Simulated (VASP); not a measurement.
# Hf3Ta2F (P6/mmm) in VASP: notebook

The runs below take Hf3Ta2F through single point, with PBE.

All numbers are computed with VASP 6.6.1; they aren't measurements. Logs are shortened: lines on timing, memory, paths and dates and some standing lists are left out, and cuts for length are marked.

### 1 The cell of the first run

Symmetry: P6/mmm, No. 191, hexagonal system. Conventional cell: a = 5.945 Å, b = 5.945 Å, c = 4.580 Å, α = 90.00°, β = 90.00°, γ = 120.00°. Hf (site symmetry mmm) has 4 Ta at 2.86 Å and 4 Hf at 2.97 Å and 4 F at 3.75 Å within 3.8 Å. Within 3.8 Å of Ta (site symmetry -6m2) lie 6 Hf at 2.86 Å and 3 Ta at 3.43 Å and 3 F at 3.43 Å. Within 4.6 Å of F (site symmetry 6/mmm) lie 6 Ta at 3.43 Å and 12 Hf at 3.75 Å and 2 F at 4.58 Å.

The cell was generated, and may not be a known phase.

### 2 Single point, PBE

INCAR

```
  PREC = Accurate
  ENCUT = 520
  EDIFF = 1E-7
  ISMEAR = 0
  SIGMA = 0.1
  LREAL = F
  LASPH = T
  NELM = 80
  ALGO = Normal
  ISIF = 2
  LWAVE = F
  LCHARG = F
  GGA = PE
  NBANDS = 38
```

KPOINTS

```
Automatic mesh
0
Gamma
  6 6 4
```

POSCAR

```
Hf3Ta2F
1.0
    5.9452039972      0.0000000032      0.0000000000
   -2.9726020014      5.1486976906      0.0000000000
    0.0000000000      0.0000000000      4.5804543455
Hf Ta F
3 2 1
Direct
    0.0000000000      0.5000000000      0.5000000000
    0.5000000000      0.0000000000      0.5000000000
    0.5000000000      0.5000000000      0.5000000000
    0.3333333333      0.6666666667      0.0000000000
    0.6666666667      0.3333333333      0.0000000000
    0.0000000000      0.0000000000      0.0000000000
```

Potentials or basis: VASP PAW PBE potentials, release 64 (Hf_pv, Ta_pv, F).

Launch:

```bash
$ cat potpaw_PBE.64/Hf_pv/POTCAR potpaw_PBE.64/Ta_pv/POTCAR potpaw_PBE.64/F/POTCAR > POTCAR
$ mpirun -np 1 vasp_std > vasp.out
```

OUTCAR:

```text
PREC = Accurate
   ENCUT = 520
   EDIFF = 1E-7
   ISMEAR = 0
   LREAL = F
   LASPH = T
   NELM = 80
   ISIF = 2
   GGA = PE

 ion  position               nearest neighbor table
   1  0.000  0.500  0.500-   4 2.86   5 2.86   4 2.86   5 2.86   2 2.97   2 2.97   3 2.97   3 2.97

   2  0.500  0.000  0.500-   4 2.86   5 2.86   4 2.86   5 2.86   1 2.97   1 2.97   3 2.97   3 2.97

   3  0.500  0.500  0.500-   4 2.86   5 2.86   4 2.86   5 2.86   2 2.97   2 2.97   1 2.97   1 2.97

   4  0.333  0.667  0.000-   2 2.86   2 2.86   1 2.86   1 2.86   3 2.86   3 2.86   5 3.43   5 3.43
                             5 3.43
   5  0.667  0.333  0.000-   2 2.86   2 2.86   1 2.86   1 2.86   3 2.86   3 2.86   4 3.43   4 3.43
                             4 3.43
   6  0.000  0.000  0.000-

  LATTYP: Found a hexagonal cell.
 ALAT       =     5.9452039972
 C/A-ratio  =     0.7704452779

  Lattice vectors:

 A1 = (   5.9452039972,   0.0000000032,   0.0000000000)
 A2 = (  -2.9726020014,   5.1486976906,   0.0000000000)
 A3 = (   0.0000000000,   0.0000000000,   4.5804543455)

Analysis of symmetry for initial positions (statically):
=====================================================================
 Subroutine PRICEL returns:
 Original cell was already a primitive cell.

 Routine SETGRP: Setting up the symmetry group for a
 hexagonal supercell.

 Subroutine GETGRP returns: Found 24 space group operations
 (whereof 24 operations were pure point group operations)
 out of a pool of 24 trial point group operations.

The static configuration has the point symmetry D_6h.

Analysis of symmetry for dynamics (positions and initial velocities):
=====================================================================
 Subroutine PRICEL returns:
 Original cell was already a primitive cell.

 Routine SETGRP: Setting up the symmetry group for a
 hexagonal supercell.

 Subroutine GETGRP returns: Found 24 space group operations
 (whereof 24 operations were pure point group operations)
 out of a pool of 24 trial point group operations.

The dynamic configuration has the point symmetry D_6h.

 Subroutine INISYM returns: Found 24 space group operations
 (whereof 24 operations are pure point group operations),
 and found     1 'primitive' translations

----------------------------------------------------------------------------------------

[... 96 lines left out ...]
   EDIFF  = 0.1E-06   stopping-criterion for ELM
   LREAL  =      F    real-space projection
   EDIFFG = 0.1E-05   stopping-criterion for IOM
   NSW    =      0    number of steps for IOM
   IBRION =     -1    ionic relax: 0-MD 1-quasi-New 2-CG
   NFREE  =      0    steps in history (QN), initial steepest desc. (CG)
   ISIF   =      2    stress and relaxation
   ISYM   =      2    0-nonsym 1-usesym 2-fastsym
   POTIM  = 0.5000    time-step for ionic-motion
   TEBEG  =    0.0;   TEEND  =   0.0 temperature during run
   PSTRESS=    0.0 pullay stress
   NELECT =      59.0000    total number of electrons
   NUPDOWN=      -1.0000    fix difference up-down
   EMIN   =  10.00;   EMAX   =-10.00  energy-range for DOS
   EFERMI =   0.00;   METHOD = LEGACY
   ISMEAR =     0;   SIGMA  =   0.10  broadening in eV -4-tet -1-fermi 0-gaus
   EFERMI_NEDOS =   21; number of points for ismear=-14 and -15
   IALGO  =     38    algorithm
   IMIX   =      4    mixing-type and parameters
     AMIX     =   0.40;   BMIX     =  1.00
     AMIX_MAG =   1.60;   BMIX_MAG =  1.00
  volume/ion in A,a.u.               =      23.37       157.70
  Fermi-wavevector in a.u.,A,eV,Ry     =   1.226784  2.318285 20.476738  1.504998
  Thomas-Fermi vector in A             =   2.361771
   LORBIT       =      0    0 simple, 1 ext, 2 COOP (PROOUT), +10 PAW based schemes
   GGA     = PE    functional components
   LHFCALC =     F    Hartree Fock is set to
   AEXX    =    0.0000 exact exchange contribution
   IVDW    =     0    specifies the selected vdW correction
   LEPSILON=     F    determine dielectric tensor
   LRPA    =     F    only Hartree local field effects (RPA)
 non-spin polarized calculation
 Gauss-broadening in eV      SIGMA  =   0.10
  energy-cutoff  :      520.00
  volume of cell :      140.21
 maximum number of plane-waves:      3796
 NGX is ok and might be reduce to    48

 number of electron      59.0000007 magnetization

 Free energy of the ion-electron system (eV)
  ---------------------------------------------------
  ext. energy  EPLUGINS =         0.00000000
  ---------------------------------------------------
  free energy    TOTEN  =       -50.23639469 eV

  energy without entropy =      -50.21120714  energy(sigma->0) =      -50.22380092

 E-fermi :   2.6697     XC(G=0): -10.2819

 val. band max:        2.6412030478   @ k =   0.3333   0.3333   0.0000
 cond. band min:       2.6709782027   @ k =   0.3333   0.3333   0.2500
 fundamental gap:      0.0297751550
 Fermi energy:         2.6697399591

 k-point     1 :       0.0000    0.0000    0.0000
  band No.  band energies     occupation
      1     -31.4113      2.00000
      2     -31.4113      2.00000
      3     -31.3370      2.00000
      4     -31.3318      2.00000
      5     -31.3318      2.00000
      6     -31.2326      2.00000
[... 850 lines left out ...]
     37       4.9159      0.00000
     38       4.9159      0.00000

------------------------ aborting loop because EDIFF is reached ----------------------------------------

  FORCE on cell =-STRESS in cart. coord.  units (eV):
  Direction    XX          YY          ZZ          XY          YZ          ZX
  --------------------------------------------------------------------------------------
  -------------------------------------------------------------------------------------
  Total       -0.0461824     -0.0461824     -0.0033883      0.0000000      0.0000000     -0.0000000
  in kB       -0.5277327     -0.5277327     -0.0387181      0.0000000      0.0000000     -0.0000000
  external PRESSURE =      -0.3647279 kB  Pullay stress =       0.0000000 kB

 VOLUME and BASIS-vectors are now :
 -----------------------------------------------------------------------------
  energy-cutoff  :      520.00
  volume of cell :      140.21
      direct lattice vectors                 reciprocal lattice vectors
     5.945203997  0.000000003  0.000000000     0.168202807  0.097111936  0.000000000
    -2.972602001  5.148697691  0.000000000    -0.000000000  0.194223872  0.000000000
     0.000000000  0.000000000  4.580454345     0.000000000  0.000000000  0.218318954

 POSITION                                       TOTAL-FORCE (eV/Angst)
 -----------------------------------------------------------------------------------
     -1.48630      2.57435      2.29023        -0.000000     -0.000000      0.000000
      2.97260      0.00000      2.29023        -0.000000     -0.000000      0.000000
      1.48630      2.57435      2.29023        -0.000000     -0.000000      0.000000
     -0.00000      3.43247      0.00000         0.000000     -0.000000      0.000000
      2.97260      1.71623      0.00000        -0.000000      0.000000      0.000000
      0.00000      0.00000      0.00000        -0.000000     -0.000000      0.000000
 -----------------------------------------------------------------------------------
    total drift:                               -0.000000      0.000000     -0.000000

  FREE ENERGIE OF THE ION-ELECTRON SYSTEM (eV)
  ---------------------------------------------------
  free  energy   TOTEN  =       -50.2363946886 eV

  energy  without entropy=      -50.2112071442  energy(sigma->0) =      -50.22380092
```

OSZICAR:

```text
N       E                     dE             d eps       ncg     rms          rms(c)
DAV:   1     0.393891577300E+03    0.39389E+03   -0.31775E+04  1604   0.147E+03
DAV:   2    -0.299339629743E+02   -0.42383E+03   -0.41153E+03  1806   0.399E+02
DAV:   3    -0.527385685049E+02   -0.22805E+02   -0.21720E+02  2112   0.712E+01
DAV:   4    -0.534101958782E+02   -0.67163E+00   -0.66408E+00  2004   0.115E+01
DAV:   5    -0.534297972789E+02   -0.19601E-01   -0.19587E-01  2126   0.176E+00    0.693E+01
DAV:   6    -0.510976093179E+02    0.23322E+01   -0.89808E+00  1962   0.142E+01    0.409E+01
DAV:   7    -0.525713200355E+02   -0.14737E+01   -0.24130E+01  1994   0.210E+01    0.170E+01
DAV:   8    -0.505028737220E+02    0.20684E+01   -0.46486E+00  1968   0.949E+00    0.439E+00
DAV:   9    -0.502512816272E+02    0.25159E+00   -0.10324E+00  1768   0.418E+00    0.199E+00
DAV:  10    -0.502621137592E+02   -0.10832E-01   -0.30786E-01  1934   0.231E+00    0.207E+00
DAV:  11    -0.502369919573E+02    0.25122E-01   -0.14071E-01  2070   0.166E+00    0.397E-01
DAV:  12    -0.502383688445E+02   -0.13769E-02   -0.15360E-02  1748   0.503E-01    0.636E-01
DAV:  13    -0.502364821045E+02    0.18867E-02   -0.39800E-03  1946   0.286E-01    0.106E-01
DAV:  14    -0.502364100841E+02    0.72020E-04   -0.44343E-04  1828   0.810E-02    0.485E-02
DAV:  15    -0.502364139647E+02   -0.38806E-05   -0.31689E-04  1970   0.759E-02    0.387E-02
DAV:  16    -0.502363938600E+02    0.20105E-04   -0.78892E-05  1906   0.374E-02    0.219E-02
DAV:  17    -0.502363946644E+02   -0.80442E-06   -0.61717E-06  1656   0.909E-03    0.463E-03
DAV:  18    -0.502363946886E+02   -0.24181E-07   -0.40465E-07  1546   0.234E-03
   1 F= -.50236395E+02 E0= -.50223801E+02  d E =-.251875E-01
```

stdout:

```text
POSCAR found type information on POSCAR HfTaF
 POSCAR found :  3 types and       6 ions
 scaLAPACK will be used
 LDA part: xc-table for (Slater+PW92), standard interpolation
 POSCAR, INCAR and KPOINTS ok, starting setup
 FFT: planning ... GRIDC
 FFT: planning ... GRID_SOFT
 FFT: planning ... GRID
 WAVECAR not read
 entering main loop
```

Wall time 5.6 min (1 thread of AMD EPYC, shared host); peak memory 0.3 GiB.

Results:

```
Free energy            : -50.2364 eV
Pressure               : 0.0 GPa
Band gap on the k mesh : zero (an odd number of electrons rules out a gap without spin polarisation)
```

Caveat: spin-orbit coupling is left out, which moves the levels of the heavy elements.

### 3 Single point, PBE

This run uses another cell than the first one, of 16.16 Å³/atom.

INCAR

```
PREC = Accurate
ENCUT = 520
EDIFF = 1E-6
ISMEAR = 0
SIGMA = 0.1
LREAL = F
LASPH = T
NELM = 100
ALGO = Normal
ISIF = 2
LWAVE = F
LCHARG = F
GGA = PE
NBANDS = 38
```

KPOINTS is that of step 2.

POSCAR

```
Hf3Ta2F
1.0
    5.3527304900      0.0000000000      0.0000000000
   -2.6763652500      4.6356005900      0.0000000000
    0.0000000000      0.0000000000      3.9086775200
Hf Ta F
3 2 1
Direct
    0.0000000000      0.5000000000      0.5000000000
    0.5000000000      0.0000000000      0.5000000000
    0.5000000000      0.5000000000      0.5000000000
    0.3333333300      0.6666666700      0.0000000000
    0.6666666700      0.3333333300      0.0000000000
    0.0000000000      0.0000000000      0.0000000000
```

Potentials or basis: VASP PAW PBE potentials, release 64 (Hf_pv, Ta_pv, F).

Launch:

```bash
$ cat potpaw_PBE.64/Hf_pv/POTCAR potpaw_PBE.64/Ta_pv/POTCAR potpaw_PBE.64/F/POTCAR > POTCAR
$ mpirun -np 1 vasp_std > vasp.out
```

OUTCAR:

```text
PREC = Accurate
   ENCUT = 520
   EDIFF = 1E-6
   ISMEAR = 0
   LREAL = F
   LASPH = T
   NELM = 100
   ISIF = 2
   GGA = PE

 ion  position               nearest neighbor table
   1  0.000  0.500  0.500-   4 2.49   5 2.49   4 2.49   5 2.49   3 2.68   3 2.68   2 2.68   2 2.68

   2  0.500  0.000  0.500-   4 2.49   5 2.49   4 2.49   5 2.49   1 2.68   1 2.68   3 2.68   3 2.68

   3  0.500  0.500  0.500-   4 2.49   5 2.49   4 2.49   5 2.49   1 2.68   1 2.68   2 2.68   2 2.68

   4  0.333  0.667  0.000-   1 2.49   1 2.49   2 2.49   2 2.49   3 2.49   3 2.49   5 3.09   5 3.09
                             5 3.09
   5  0.667  0.333  0.000-   1 2.49   1 2.49   2 2.49   2 2.49   3 2.49   3 2.49   4 3.09   4 3.09
                             4 3.09
   6  0.000  0.000  0.000-

  LATTYP: Found a hexagonal cell.
 ALAT       =     5.3527304900
 C/A-ratio  =     0.7302212445

  Lattice vectors:

 A1 = (   5.3527304900,   0.0000000000,   0.0000000000)
 A2 = (  -2.6763652500,   4.6356005900,   0.0000000000)
 A3 = (   0.0000000000,   0.0000000000,   3.9086775200)

Analysis of symmetry for initial positions (statically):
=====================================================================
 Subroutine PRICEL returns:
 Original cell was already a primitive cell.

 Routine SETGRP: Setting up the symmetry group for a
 hexagonal supercell.

 Subroutine GETGRP returns: Found 24 space group operations
 (whereof 24 operations were pure point group operations)
 out of a pool of 24 trial point group operations.

The static configuration has the point symmetry D_6h.

Analysis of symmetry for dynamics (positions and initial velocities):
=====================================================================
 Subroutine PRICEL returns:
 Original cell was already a primitive cell.

 Routine SETGRP: Setting up the symmetry group for a
 hexagonal supercell.

 Subroutine GETGRP returns: Found 24 space group operations
[... 128 lines left out ...]
  volume/ion in A,a.u.               =      16.16       109.08
  Fermi-wavevector in a.u.,A,eV,Ry     =   1.387145  2.621323 26.179927  1.924170
  Thomas-Fermi vector in A             =   2.511394
   LORBIT       =      0    0 simple, 1 ext, 2 COOP (PROOUT), +10 PAW based schemes
   GGA     = PE    functional components
   LHFCALC =     F    Hartree Fock is set to
   AEXX    =    0.0000 exact exchange contribution
   IVDW    =     0    specifies the selected vdW correction
   LEPSILON=     F    determine dielectric tensor
   LRPA    =     F    only Hartree local field effects (RPA)
 non-spin polarized calculation
 Gauss-broadening in eV      SIGMA  =   0.10
  energy-cutoff  :      520.00
  volume of cell :       96.99
 maximum number of plane-waves:      2628
 NGX is ok and might be reduce to    40

 number of electron      59.0000013 magnetization

 Free energy of the ion-electron system (eV)
  ---------------------------------------------------
  ext. energy  EPLUGINS =         0.00000000
  ---------------------------------------------------
  free energy    TOTEN  =       -43.44963270 eV

  energy without entropy =      -43.41808471  energy(sigma->0) =      -43.43385870

 E-fermi :   5.4619     XC(G=0): -12.0166

 val. band max:        5.4484150884   @ k =   0.3333  -0.0000   0.5000
 cond. band min:       5.4676098537   @ k =   0.3333   0.3333   0.5000
 fundamental gap:      0.0191947653
 Fermi energy:         5.4618673987

 k-point     1 :       0.0000    0.0000    0.0000
  band No.  band energies     occupation
      1     -29.1237      2.00000
      2     -28.4493      2.00000
      3     -28.3624      2.00000
      4     -28.3624      2.00000
      5     -28.2120      2.00000
      6     -28.2120      2.00000
[... 850 lines left out ...]
     37       8.5785      0.00000
     38       9.0662      0.00000

------------------------ aborting loop because EDIFF is reached ----------------------------------------

  FORCE on cell =-STRESS in cart. coord.  units (eV):
  Direction    XX          YY          ZZ          XY          YZ          ZX
  --------------------------------------------------------------------------------------
  -------------------------------------------------------------------------------------
  Total       30.8298903     30.8298904     54.1722040     -0.0000000      0.0000000      0.0000000
  in kB      509.2972532    509.2972545    894.9027856     -0.0000005      0.0000000      0.0000000
  external PRESSURE =     637.8324311 kB  Pullay stress =       0.0000000 kB

 VOLUME and BASIS-vectors are now :
 -----------------------------------------------------------------------------
  energy-cutoff  :      520.00
  volume of cell :       96.99
      direct lattice vectors                 reciprocal lattice vectors
     5.352730490  0.000000000  0.000000000     0.186820540  0.107860889  0.000000000
    -2.676365250  4.635600590  0.000000000     0.000000000  0.215721778  0.000000000
     0.000000000  0.000000000  3.908677520     0.000000000  0.000000000  0.255841009

 POSITION                                       TOTAL-FORCE (eV/Angst)
 -----------------------------------------------------------------------------------
     -1.33818      2.31780      1.95434        -0.000000      0.000000      0.000000
      2.67637      0.00000      1.95434        -0.000000      0.000000      0.000000
      1.33818      2.31780      1.95434        -0.000000      0.000000      0.000000
     -0.00000      3.09040      0.00000         0.000000      0.000000      0.000000
      2.67637      1.54520      0.00000         0.000000     -0.000000      0.000000
      0.00000      0.00000      0.00000        -0.000000      0.000000      0.000000
 -----------------------------------------------------------------------------------
    total drift:                               -0.000000     -0.000000     -0.000000

  FREE ENERGIE OF THE ION-ELECTRON SYSTEM (eV)
  ---------------------------------------------------
  free  energy   TOTEN  =       -43.4496327009 eV

  energy  without entropy=      -43.4180847059  energy(sigma->0) =      -43.43385870
```

OSZICAR:

```text
N       E                     dE             d eps       ncg     rms          rms(c)
DAV:   1     0.451108894423E+03    0.45111E+03   -0.32958E+04  1596   0.157E+03
DAV:   2    -0.176402121026E+02   -0.46875E+03   -0.45218E+03  1760   0.437E+02
DAV:   3    -0.451187516135E+02   -0.27479E+02   -0.26162E+02  2074   0.806E+01
DAV:   4    -0.458136911288E+02   -0.69494E+00   -0.68249E+00  1948   0.120E+01
DAV:   5    -0.458276546365E+02   -0.13964E-01   -0.13953E-01  1952   0.163E+00    0.999E+01
DAV:   6    -0.439600619629E+02    0.18676E+01   -0.23664E+00  1876   0.784E+00    0.577E+01
DAV:   7    -0.439598682955E+02    0.19367E-03   -0.44302E+00  2036   0.121E+01    0.725E+00
DAV:   8    -0.434557246122E+02    0.50414E+00   -0.11416E+00  1946   0.536E+00    0.286E+00
DAV:   9    -0.434591004768E+02   -0.33759E-02   -0.24889E-01  1810   0.231E+00    0.149E+00
DAV:  10    -0.434496133176E+02    0.94872E-02   -0.40145E-02  1940   0.112E+00    0.427E-01
DAV:  11    -0.434498963830E+02   -0.28307E-03   -0.56272E-03  1816   0.374E-01    0.266E-01
DAV:  12    -0.434496383464E+02    0.25804E-03   -0.12727E-03  1900   0.184E-01    0.626E-02
DAV:  13    -0.434496325881E+02    0.57582E-05   -0.14510E-04  1878   0.639E-02    0.188E-02
DAV:  14    -0.434496327009E+02   -0.11275E-06   -0.96436E-06  1668   0.143E-02
   1 F= -.43449633E+02 E0= -.43433859E+02  d E =-.315480E-01
```

Wall time 2.1 min (1 thread of AMD EPYC, shared host); peak memory 0.21 GiB.

What came out:

```
Free energy            : -43.4496 eV
Pressure               : 63.8 GPa
Band gap on the k mesh : zero (an odd number of electrons rules out a gap without spin polarisation)
```

Levels at points of the mesh, in eV from the Fermi level:
| k point | band 25 | band 26 | band 27 | band 28 | band 29 | band 30 | band 31 | band 32 | band 33 | band 34 |
| --- | --- | --- | --- | --- | --- | --- | --- | --- | --- | --- |
| (0.00, 0.00, 0.00) | -2.59 | -1.61 | -1.61 | -1.56 | -0.13 | 0.74 | 0.89 | 0.89 | 1.03 | 1.03 |
| (0.50, 0.00, 0.00) | -2.16 | -2.12 | -1.49 | -1.34 | -1.09 | -0.81 | 0.39 | 0.86 | 1.58 | 1.61 |
| (0.00, 0.00, 0.50) | -1.10 | -1.10 | -0.78 | 0.05 | 0.05 | 0.44 | 0.44 | 1.13 | 1.13 | 1.34 |
| (0.50, 0.00, 0.50) | -1.80 | -1.22 | -0.93 | -0.82 | -0.32 | -0.27 | 0.34 | 0.48 | 1.22 | 1.46 |

Caveat: the k points lie up to 0.40 Å⁻¹ apart, too coarse for converged energies and pressures of a metal; spin-orbit coupling is left out, which moves the levels of the heavy elements.

(Part 1 of 2 ends here.)

The gap in the log of VASP goes by the Fermi energy; the results here count the filled bands.